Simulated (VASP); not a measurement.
Input of a VASP 6.6.1 run:

The input INCAR:

```
  PREC = Accurate
  ENCUT = 600
  EDIFF = 1E-6
  ISMEAR = 0
  SIGMA = 0.2
  LREAL = False
  LASPH = True
  NELM = 120
  ALGO = Normal
  ISIF = 2
  LWAVE = False
  LCHARG = False
  GGA = PE
  NBANDS = 36
  GGA_COMPAT = False
```

Contents of KPOINTS:

```
Automatic mesh
0
Gamma
  4 4 4
```

POSCAR

```
ScF6
1.0
    2.4178492360      1.3959459073      4.5598025877
   -2.4178492360      1.3959459073      4.5598025877
    0.0000000000     -2.7918918145      4.5598025877
Sc F
1 6
Direct
    0.0000000000      0.0000000000      0.0000000000
    0.4379013427      0.0737156079      0.7363220304
    0.0737156079      0.7363220304      0.4379013427
    0.2636779696      0.5620986573      0.9262843921
    0.9262843921      0.2636779696      0.5620986573
    0.5620986573      0.9262843921      0.2636779696
    0.7363220304      0.4379013427      0.0737156079
```

Potentials or basis: VASP PAW PBE potentials, release 64 (Sc_sv, F).

The run is started by

```sh
$ cat potpaw_PBE.64/Sc_sv/POTCAR potpaw_PBE.64/F/POTCAR > POTCAR
$ mpirun -np 1 vasp_std > vasp.out
```

Question: What does it give for the band gap on the k mesh?

Answer: Zero (an odd number of electrons rules out a gap without spin polarisation).

Question: What does it give for the pressure?

Answer: 0.7 GPa.

Question: Predict the largest force.

Answer: 0.076 eV/Å.

Forces in eV/Å, atoms in the order of the input:
```
Sc   0.000  0.000  0.000
F    0.037  0.054  0.039
F    0.028 -0.059  0.039
F    0.065 -0.005 -0.039
F   -0.028  0.059 -0.039
F   -0.037 -0.054 -0.039
F   -0.065  0.005  0.039
```

Caveat: the k points lie up to 0.39 Å⁻¹ apart, too coarse for converged energies and pressures of a metal; an odd number of electrons without spin polarisation forces a metal; a magnetic or distorted state may lie lower.

Cost: the PBE single point behind this (7 atoms in its input) took 98 s (wall time) on one MPI rank of Intel Xeon 8481C. The host was shared with other jobs.
